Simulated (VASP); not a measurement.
A run of VASP 6.6.1 is set up as follows.

POSCAR

```
As
1.0
    1.8807968987      1.0858785957      3.5140619945
   -1.8807968987      1.0858785957      3.5140619945
    0.0000000000     -2.1717571915      3.5140619945
As
2
Direct
    0.2353514613      0.2165050006      0.2242256058
    0.7849315387      0.7634469994      0.7752253942
```

The input INCAR.step1:

```
  PREC = Accurate
  ENCUT = 520
  EDIFF = 1E-5
  ISMEAR = -1
  SIGMA = 0.02
  LREAL = F
  LASPH = T
  NELM = 150
  ALGO = Normal
  ISIF = 2
  LWAVE = T
  LCHARG = F
  MAGMOM = 0 0 0 0 0 0
  LORBIT = 11
  LSORBIT = T
  GGA_COMPAT = F
  LORBMOM = T
  NBANDS = 22
  GGA = PE
  KPAR = 4
```

The input INCAR.step2:

```
  PREC = Accurate
  ENCUT = 520
  EDIFF = 1E-7
  ISMEAR = -1
  SIGMA = 0.02
  LREAL = F
  LASPH = T
  NELM = 150
  ALGO = Normal
  ISIF = 2
  LWAVE = F
  LCHARG = F
  MAGMOM = 0 0 0 0 0 0
  LORBIT = 11
  LSORBIT = T
  GGA_COMPAT = F
  LORBMOM = T
  GGA = PS
  LHFCALC = T
  AEXX = 0.25
  PRECFOCK = Normal
  NBANDS = 22
  ISTART = 1
  KPAR = 4
```

File KPOINTS:

```
Automatic mesh
0
Gamma
  5 5 5
```

Potentials or basis: VASP PAW PBE potentials, release 64 (As).

The run is started by

```sh
$ cat potpaw_PBE.64/As/POTCAR > POTCAR
$ cp INCAR.step1 INCAR
$ mpirun -np 4 vasp_ncl > vasp.out
$ cp INCAR.step2 INCAR
$ mpirun -np 4 vasp_ncl > vasp.out
```

Task: What does it give for the net moment?

Result: 0.00 μB per cell.

Task: Estimate the largest force.

Result: 0.067 eV/Å.

Task: Predict the pressure.

Result: -1.7 GPa.

Moments on the atoms (μB; x, y, z):
```
As  0.00 0.00 0.00
As  0.00 0.00 0.00
```

Caveat: the k points lie up to 0.40 Å⁻¹ apart; the cell differs from its parent crystal (atoms moved at random); the PAW data sets were made with another functional, which shifts forces and pressure a little.

The VASP run behind this (2 atoms in its input) took 54 min on 4 MPI ranks of AMD EPYC 7R13 (Zen 3). The host was shared, so the time is rough.
